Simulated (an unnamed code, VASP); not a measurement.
# One calculation of VN, two programs

INCAR

```
PREC     = Accurate       # precision mode
ENCUT    = 520            # plane-wave cutoff, eV
EDIFF    = 1E-8           # SCF threshold, eV
ISMEAR   = -1             # smearing method
SIGMA    = 0.05           # smearing width, eV
LREAL    = F              # projectors in reciprocal space
LASPH    = T              # aspherical terms in the spheres
NELM     = 200            # most SCF steps
ALGO     = Normal         # electronic algorithm
ISIF     = 2              # what is computed and relaxed
LWAVE    = F              # write WAVECAR
LCHARG   = F              # write CHGCAR
ISPIN    = 2              # spin polarisation
MAGMOM   = 2 0            # initial moments
LORBIT   = 11             # projections on sites
LMAXMIX  = 4              # l up to which the mixer works
GGA      = PE             # functional
LEFG     = T            
NBANDS   = 20             # bands
GGA_COMPAT= F
```

Contents of KPOINTS:

```
Automatic mesh
0
Gamma
  19 19 19
```

The input POSCAR:

```
VN
1.0
    0.0000000000      2.0640000000      2.0640000000
    2.0640000000      0.0000000000      2.0640000000
    2.0640000000      2.0640000000      0.0000000000
V N
1 1
Direct
    0.0000000000      0.0000000000      0.0000000000
    0.5000000000      0.5000000000      0.5000000000
```

Input for the unnamed code:

```yaml
crystal:
  lattice:
    - [0.0, 2.064, 2.064]
    - [2.064, 0.0, 2.064]
    - [2.064, 2.064, 0.0]
  atoms:
    - { symbol: V, position: [0.0, 0.0, 0.0], spin: 2.0 }
    - { symbol: "N", position: [0.5, 0.5, 0.5] }
magnetization:
  spin_polarized: true
kpoints:
  mp_grid: { grid: [19, 19, 19] }
scf:
  occupations: { method: fermi_dirac, width: 0.05 }
hamiltonian:
  xc: pbe
  pseudopotentials: { kind: paw, frozen_core: stored }
output:
  forces: true
  stress: true
  populations: true
  efg: { quadrupole_moments_barn: { V: -0.052, "N": 0.02044 } }
```

Alike in both runs: task electric field gradients; functional PBE; k mesh 19 × 19 × 19; occupations fermi-dirac, width 0.05 eV; collinear spin.

```csv
,VASP,unnamed code
version,VASP 6.6.1,unnamed code
potentials or method,"VASP PAW PBE potentials, release 64 (V_sv, N)","plane-wave PAW, scalar-relativistic"
plane-wave cutoff (eV),520,420
valence electrons in the cell,18,18
```

The unnamed code gave:

- pressure (GPa): -2.5
- net moment per atom (μB): 0.00

Estimate VASP's values.

pressure (GPa): -1.7; net moment per atom (μB): 0.00.

The unnamed code's warnings: seeded moment not kept.

Run times:

|  | unnamed code | VASP |
| --- | --- | --- |
| wall time | 28 s | not given |
| run on | 1 thread | 1 core |
| processor | Intel Xeon at 2.5 GHz (Skylake/Cascade Lake) | virtual AMD Turin |
| launch command | `dft run input.yaml --threads 1 --pin off --max-ram 3072MiB --backend cpu --events-out ev --progress --plain --runs-dir out` | `mpirun -np 1 vasp_std > vasp.out` |

Each time is that of a single run on a shared host, so it is rough. A run may also have computed things that aren't shown. The unnamed code was a development build.
